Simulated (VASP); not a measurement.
# In4GaP6 (a cell with a defect) in VASP: further runs, part 2 of 2

VASP 6.6.1. Earlier steps stand in the parts before.

## Step 4: Single point, PBEsol, collinear spin

INCAR

```
PREC = Accurate
ENCUT = 520
EDIFF = 1E-6
ISMEAR = 0
SIGMA = 0.02
LREAL = False
LASPH = True
NELM = 150
ALGO = Normal
ISIF = 2
LWAVE = False
LCHARG = False
ISPIN = 2
MAGMOM = 0 0 0 0 0 0 0 0 0.12 0.12 0.12
LORBIT = 11
GGA = PS
NBANDS = 62
```

KPOINTS

```
Automatic mesh
0
Gamma
  2 2 2
```

POSCAR

```
In4GaP6
1.0
    0.0000000000      0.0000000000      6.8109863045
    0.0000000000      7.1857340302      0.0000000000
   -6.2230282150     -3.5928670151      0.0000000000
Ga In P
1 4 6
Direct
    0.5109817939     -0.0000000681     -0.3333333754
    0.5150932395      0.6666666023      0.9999999655
    0.0003834981      0.6602420879      0.6539142776
    0.0003834981      0.3270055533      1.0064246511
    0.0003834981      1.0127524005      0.3396611629
    0.8531701196      0.3333333073      0.3333333754
    0.8604430751      0.9999999125      0.6666665901
    0.8897144597      0.6666666023      0.9999999655
    0.3730760695      0.7158372497      0.6980005312
    0.3730760695      0.3154966563      0.9508295311
    0.3730760695      0.9686661356      0.3511700292
```

Potentials or basis: VASP PAW PBE potentials, release 64 (Ga_d, In_d, P).

Started as:

```console
cat potpaw_PBE.64/Ga_d/POTCAR potpaw_PBE.64/In_d/POTCAR potpaw_PBE.64/P/POTCAR > POTCAR
mpirun -np 1 vasp_std > vasp.out
```

OUTCAR:

```text
PREC = Accurate
   ENCUT = 520
   EDIFF = 1E-6
   ISMEAR = 0
   LREAL = False
   LASPH = True
   NELM = 150
   ISIF = 2
   ISPIN = 2
   LORBIT = 11
   GGA = PS

 ion  position               nearest neighbor table
   1  0.511  1.000  0.667-   9 2.36  11 2.36  10 2.36   7 2.38
   2  0.515  0.667  1.000-   8 2.55  10 2.56   9 2.56  11 2.56
   3  0.000  0.660  0.654-   6 2.53   9 2.56   8 2.58   7 2.58
   4  0.000  0.327  0.006-   6 2.53  10 2.56   8 2.58   7 2.58
   5  0.000  0.013  0.340-   6 2.53  11 2.56   8 2.58   7 2.58
   6  0.853  0.333  0.333-   5 2.53   3 2.53   4 2.53
   7  0.860  1.000  0.667-   1 2.38   3 2.58   5 2.58   4 2.58
   8  0.890  0.667  1.000-   2 2.55   4 2.58   3 2.58   5 2.58
   9  0.373  0.716  0.698-   1 2.36   2 2.56   3 2.56
  10  0.373  0.315  0.951-   1 2.36   2 2.56   4 2.56
  11  0.373  0.969  0.351-   1 2.36   2 2.56   5 2.56

  LATTYP: Found a hexagonal cell.
 ALAT       =     7.1857340302
 C/A-ratio  =     0.9478483723

  Lattice vectors:

 A1 = (   0.0000000000,   7.1857340302,   0.0000000000)
 A2 = (  -6.2230282150,  -3.5928670151,   0.0000000000)
 A3 = (   0.0000000000,   0.0000000000,   6.8109863045)
[... 716 lines left out ...]
    -6.223028215 -3.592867015  0.000000000    -0.160693470  0.000000000  0.000000000

 POSITION                                       TOTAL-FORCE (eV/Angst)
 -----------------------------------------------------------------------------------
     -4.14869      4.79049      3.48029         0.000000     -0.000000      0.012165
     -6.22303      1.19762      3.50829        -0.000000     -0.000000      0.015696
     -4.06933      2.39490      0.00261         0.008626     -0.001869     -0.015705
     -0.03998      2.32669      0.00261        -0.005932     -0.006536     -0.015705
     -2.11372     -1.12872      0.00261        -0.002694      0.008405     -0.015705
     -2.07434      1.19762      5.81093         0.000000     -0.000000      0.004815
     -4.14869      4.79049      5.86047         0.000000     -0.000000     -0.016980
     -6.22303      1.19762      6.05983         0.000000     -0.000000     -0.006222
     -4.34368      2.63599      2.54102        -0.005007      0.009546      0.012547
     -5.91704     -1.14913      2.54102         0.010771     -0.000437      0.012547
     -2.18534      5.69887      2.54102        -0.005764     -0.009110      0.012547
 -----------------------------------------------------------------------------------
    total drift:                                0.000983     -0.000550     -0.000927

  FREE ENERGIE OF THE ION-ELECTRON SYSTEM (eV)
  ---------------------------------------------------
  free  energy   TOTEN  =       -48.0255731489 eV

  energy  without entropy=      -48.0236445082  energy(sigma->0) =      -48.02460883

 total charge

# of ion       s       p       d       tot
------------------------------------------
    1        0.870   0.821  10.008  11.700
    2        0.838   0.741   9.889  11.468
    3        0.829   0.741   9.892  11.462
    4        0.829   0.741   9.892  11.462
    5        0.829   0.741   9.892  11.462
    6        1.066   1.379   0.000   2.446
    7        1.031   1.450   0.000   2.481
    8        1.034   1.445   0.000   2.479
    9        1.069   1.363   0.000   2.432
   10        1.069   1.363   0.000   2.432
   11        1.069   1.363   0.000   2.432
--------------------------------------------------
tot         10.535  12.147  49.574  72.256

 magnetization (x)

# of ion       s       p       d       tot
------------------------------------------
    1       -0.001   0.001   0.004   0.004
    2       -0.001   0.007   0.004   0.009
    3       -0.001   0.001   0.001   0.001
    4       -0.001   0.001   0.001   0.001
    5       -0.001   0.001   0.001   0.001
    6        0.007   0.037   0.000   0.043
    7       -0.000  -0.004   0.000  -0.004
    8        0.000   0.002   0.000   0.003
    9        0.005   0.092   0.000   0.097
   10        0.005   0.092   0.000   0.097
   11        0.005   0.092   0.000   0.097
--------------------------------------------------
tot          0.017   0.323   0.010   0.349
```

stdout:

```text
POSCAR found type information on POSCAR GaInP
 POSCAR found :  3 types and      11 ions
 scaLAPACK will be used
 -----------------------------------------------------------------------------
|                                                                             |
|                                                                             |
|     You enforced a specific xc type in the INCAR file but a different       |
|     I HOPE YOU KNOW WHAT YOU ARE DOING!                                     |
|                                                                             |
 -----------------------------------------------------------------------------

 LDA part: xc-table for (Slater+PW92), standard interpolation
 POSCAR, INCAR and KPOINTS ok, starting setup
 FFT: planning ... GRIDC
 FFT: planning ... GRID_SOFT
 FFT: planning ... GRID
 WAVECAR not read
 entering main loop
```

It took 3.3 min on 1 thread of AMD EPYC 7R13 (Zen 3), shared host; peak memory 0.55 GiB.

What came out:

```yaml
Free_energy: -48.0256 eV
Pressure: -2.6 GPa
Largest_force: 0.018 eV/Å
Net_moment: 0.75 μB per cell
Site_moments: Ga +0.00; In +0.01, +0.00 (each value once); P +0.04, -0.00, +0.00, +0.10 (each value once) μB
Valence_electrons_inside_the_program's_atomic_spheres: Ga 11.70; In 11.47, 11.46 (each value once); P 2.45, 2.48, 2.43 (each value once)
```

Forces in eV/Å, atoms in the order of the input:
```
Ga   0.000  0.000  0.012
In   0.000  0.000  0.016
In   0.009 -0.002 -0.016
In  -0.006 -0.007 -0.016
In  -0.003  0.008 -0.016
P    0.000  0.000  0.005
P    0.000  0.000 -0.017
P    0.000  0.000 -0.006
P   -0.005  0.010  0.013
P    0.011  0.000  0.013
P   -0.006 -0.009  0.013
```

Stress tensor (GPa, compression positive):
```
-2.65  0.00  0.00
 0.00 -2.65  0.00
 0.00  0.00 -2.46
```

Caveat: the k points lie up to 0.50 Å⁻¹ apart; a moment this small can come from the mesh or the smearing; the PAW data sets were made with another functional, which shifts forces and pressure a little; spin-orbit coupling is left out, which moves the levels of the heavy elements.

## Step 5: Relaxation of the atoms, PBEsol, collinear spin (atoms taken out)

Changes to INCAR since step 4:

```diff
@@ -13,5 +13,8 @@
 ISPIN = 2
-MAGMOM = 0 0 0 0 0 0 0 0 0.12 0.12 0.12
+MAGMOM = 1 0 0 0 0 0 0 0 0 0 0
 LORBIT = 11
 GGA = PS
-NBANDS = 62
+IBRION = 2
+NSW = 80
+EDIFFG = -0.02
+KPAR = 2
```

KPOINTS is that of step 4.

POSCAR

```
In4GaP6
1.0
    0.0000000000      0.0000000000      6.8109863045
    0.0000000000      7.1857340302      0.0000000000
   -6.2230282150     -3.5928670151      0.0000000000
Ga In P
1 4 6
Direct
    0.5002244460      0.3333333333      0.3333333333
    0.5002244460      0.6666666667      1.0000000000
    0.0002244460      0.6666666667      0.6666666667
    0.0002244460      0.3333333333      1.0000000000
    0.0002244460      1.0000000000      0.3333333333
    0.8747765540      0.3333333333      0.3333333333
    0.8747765540      1.0000000000      0.6666666667
    0.8747765540      0.6666666667      1.0000000000
    0.3747765540      0.6666666667      0.6666666667
    0.3747765540      0.3333333333      1.0000000000
    0.3747765540      1.0000000000      0.3333333333
```

Started as:

```console
cat potpaw_PBE.64/Ga_d/POTCAR potpaw_PBE.64/In_d/POTCAR potpaw_PBE.64/P/POTCAR > POTCAR
mpirun -np 4 vasp_std > vasp.out
```

Run time: 38 min. Hardware: 4 MPI ranks of Intel Xeon Platinum 8259CL at 2.50GHz (Skylake/Cascade Lake), shared host; peak memory 0.4 GiB.

It converged, with:

```yaml
Free_energy: -48.0256 eV
Energy_gained_by_relaxing: 35.2 meV/atom
Ionic_steps: 28
Pressure_after_relaxing: -2.6 GPa
Largest_force_after_relaxing: 0.011 eV/Å
Net_moment: 0.75 μB per cell
Site_moments: Ga +0.00; In +0.01, +0.00 (each value once); P -0.00, +0.04, +0.00, +0.10 (each value once) μB
Valence_electrons_inside_the_program's_atomic_spheres: Ga 11.70; In 11.47, 11.46 (each value once); P 2.48, 2.45, 2.43 (each value once)
```

Forces on the atoms (eV/Å):
```
Ga   0.000  0.000  0.003
In   0.000  0.000  0.011
In  -0.001  0.005 -0.002
In   0.005 -0.002 -0.002
In  -0.004 -0.003 -0.002
P    0.000  0.000  0.008
P    0.000  0.000 -0.007
P    0.000  0.000 -0.001
P   -0.003 -0.007 -0.002
P   -0.004  0.006 -0.002
P    0.007  0.001 -0.002
```

Stress tensor (GPa, compression positive):
```
-2.63  0.00  0.00
 0.00 -2.63  0.00
 0.00  0.00 -2.44
```

Step by step:
| step | energy change (eV) | largest force (eV/Å) | pressure (GPa) |
| --- | --- | --- | --- |
| 1 | 0.0000 | 0.9668 | -3.45 |
| 2 | -0.1599 | 0.6847 | -3.64 |
| 3 | -0.2884 | 0.2663 | -3.77 |
| 4 | -0.3102 | 0.1395 | -3.74 |
| 5 | -0.3186 | 0.1437 | -3.70 |
| 6 | -0.3235 | 0.1217 | -3.64 |
| 7 | -0.3298 | 0.1488 | -3.51 |
| 8 | -0.3336 | 0.1029 | -3.43 |
| 9 | -0.3389 | 0.0623 | -3.30 |
| 10 | -0.3421 | 0.1868 | -3.04 |
| 11 | -0.3426 | 0.1152 | -3.14 |
| 12 | -0.3463 | 0.0977 | -3.04 |
| 13 | -0.3660 | 0.0910 | -2.92 |
| 14 | -0.3745 | 0.2400 | -2.62 |
| 15 | -0.3763 | 0.2316 | -2.56 |
| 16 | -0.3780 | 0.2208 | -2.47 |
| 17 | -0.3772 | 0.1994 | -2.31 |
| 18 | -0.3783 | 0.2122 | -2.41 |
| 19 | -0.3804 | 0.1562 | -2.42 |
| 20 | -0.3828 | 0.0943 | -2.45 |
| 21 | -0.3837 | 0.0782 | -2.46 |
| 22 | -0.3855 | 0.0412 | -2.50 |
| 23 | -0.3850 | 0.0811 | -2.57 |
| 24 | -0.3859 | 0.0505 | -2.53 |
| 25 | -0.3867 | 0.0238 | -2.55 |
| 26 | -0.3868 | 0.0264 | -2.56 |
| 27 | -0.3869 | 0.0280 | -2.56 |
| 28 | -0.3870 | 0.0110 | -2.56 |

Final structure:
```
CELL_PARAMETERS angstrom
0.00000 0.00000 6.81099
0.00000 7.18573 0.00000
-6.22303 -3.59287 0.00000
ATOMIC_POSITIONS crystal
Ga 0.51087 0.33333 0.33333
In 0.51504 0.66667 0.00000
In 0.00021 0.67274 0.66016
In 0.00021 0.32076 0.99393
In 0.00021 0.00651 0.34591
P 0.85986 0.33333 0.33333
P 0.85403 0.00000 0.66667
P 0.88957 0.66667 0.00000
P 0.37326 0.61754 0.64870
P 0.37326 0.36449 0.04912
P 0.37326 0.01797 0.30218
```

Levels at points of the mesh, in eV from the Fermi level:
Spin up:
| k point | band 44 | band 45 | band 46 | band 47 | band 48 | band 49 | band 50 | band 51 |
| --- | --- | --- | --- | --- | --- | --- | --- | --- |
| (0.00, 0.00, 0.00) | -1.12 | -0.31 | -0.31 | 0.31 | 0.51 | 0.51 | 1.41 | 2.57 |
| (0.50, 0.00, 0.00) | -1.05 | -0.09 | -0.09 | -0.06 | 0.23 | 0.23 | 2.16 | 2.49 |
| (0.00, 0.50, 0.00) | -0.82 | -0.70 | -0.67 | -0.30 | -0.11 | 0.29 | 2.55 | 2.90 |
| (0.50, 0.50, 0.00) | -1.32 | -1.22 | -0.69 | -0.55 | -0.26 | -0.01 | 2.27 | 2.60 |
Spin down:
| k point | band 42 | band 43 | band 44 | band 45 | band 46 | band 47 | band 48 | band 49 | band 50 | band 51 |
| --- | --- | --- | --- | --- | --- | --- | --- | --- | --- | --- |
| (0.00, 0.00, 0.00) | -1.51 | -1.18 | -1.00 | -0.22 | -0.22 | 0.44 | 0.67 | 0.67 | 1.45 | 2.66 |
| (0.50, 0.00, 0.00) | -1.06 | -0.98 | -0.98 | -0.07 | -0.07 | 0.13 | 0.46 | 0.46 | 2.19 | 2.51 |
| (0.00, 0.50, 0.00) | -1.30 | -1.22 | -0.70 | -0.63 | -0.57 | -0.17 | 0.11 | 0.53 | 2.57 | 2.96 |
| (0.50, 0.50, 0.00) | -1.42 | -1.37 | -1.27 | -1.21 | -0.56 | -0.31 | -0.06 | 0.26 | 2.31 | 2.65 |

Caveat: the k points lie up to 0.50 Å⁻¹ apart; the cell differs from its parent crystal (atoms taken out); a moment this small can come from the mesh or the smearing; the PAW data sets were made with another functional, which shifts forces and pressure a little; spin-orbit coupling is left out, which moves the levels of the heavy elements.

## Step 6: Overview

```csv
task,cell,gap on the mesh (eV),pressure (GPa),moment (μB),largest force (eV/Å)
single point,"as given, atomic positions A",none,-2.6,0.75,0.02
single point,"as given, atomic positions B",none,-2.6,0.75,0.02
relaxation of the atoms,"atoms relaxed, atomic positions C",none,-2.6,0.75,0.01
```

Alike in all rows: level PBEsol; potentials or basis VASP PAW PBE potentials, release 64 (Ga_d, In_d, P); spin collinear; k mesh 2 × 2 × 2; cutoff (eV) 520; smearing gaussian 0.02 eV.

Caveats: all runs use coarse meshes; a moment this small can come from the mesh or the smearing; the PAW data sets were made with another functional, which shifts forces and pressure a little; spin-orbit coupling is left out, which moves the levels of the heavy elements.

Total energies depend on the potentials used, so only differences within one code and one set of settings carry meaning.
